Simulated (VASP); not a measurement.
## Cl4Ti: single point with PBE+D3(BJ)

System: Cl4Ti, in a box.

```
Cl Ti
1.0
    15.00000    0.00000    0.00000
     0.00000   15.50000    0.00000
     0.00000    0.00000   16.00000
Cl Ti
4 1
Cartesian
  7.5145 7.7253 5.8188
  9.5517 7.7493 8.7409
  6.4747 9.5437 8.7000
  6.4591 5.9817 8.7404
  7.4999 7.7500 8.0000
```

```json
{
  "Program": "VASP 6.6.1",
  "Task": "single point",
  "Functional": "PBE",
  "Dispersion": "D3(BJ)",
  "Potentials or basis": "VASP PAW PBE potentials, release 64 (Cl, Ti_sv)",
  "Cutoff": "400 eV",
  "k mesh": "1 × 1 × 1",
  "Occupations": "gaussian, width 0.005 eV",
  "Spin": "no spin polarisation"
}
```

```json
{
  "Gap between the frontier levels": "3.65 eV",
  "Dispersion energy per atom": "-0.046 eV"
}
```

Levels at points of the mesh, in eV from the valence-band top:
| k point | band 17 | band 18 | band 19 | band 20 | band 21 | band 22 | band 23 | band 24 |
| --- | --- | --- | --- | --- | --- | --- | --- | --- |
| (0.00, 0.00, 0.00) | -0.79 | 0.00 | 0.00 | 0.00 | 3.65 | 3.65 | 4.44 | 4.44 |

Run time: 5.1 min on 1 thread of Intel Xeon 8481C (shared host), peak memory 1.6 GiB.
